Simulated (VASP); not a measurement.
Mg, 1 atom in the cell. The structure is cubic, space group Im-3m (No. 229). Conventional cell: a = 3.584 Å, b = 3.584 Å, c = 3.584 Å, α = 90.00°, β = 90.00°, γ = 90.00°. Within 4.1 Å of Mg (site symmetry m-3m) lie 14 Mg at 3.10 to 3.58 Å. 

| Property | Result |
| --- | --- |
| Program | VASP 6.6.1 |
| Task | electric field gradients |
| Functional | LDA |
| Potentials or basis | VASP PAW LDA potentials, release 64 (Mg) |
| Cutoff | 520 eV |
| k mesh | 13 × 13 × 13 |
| Occupations | fermi-dirac, width 0.05 eV |
| Spin | no spin polarisation |
| Dipole correction | no |
| Further INCAR settings | ALGO = Normal; EDIFF = 1e-08; NBANDS = 7 |

Potentials or basis: VASP PAW LDA potentials, release 64 (Mg).

Launch:

```sh
$ cat potpaw_LDA.64/Mg/POTCAR > POTCAR
$ mpirun -np 1 vasp_std > vasp.out
```

Hardware: 1 thread of Intel Xeon 8259CL (shared host).

Question: Estimate the wall time of this run.

Answer: It took 14 s on 1 thread of Intel Xeon 8259CL (shared host), peak memory 0.13 GiB. Counts: scf iterations 10, k points 84.
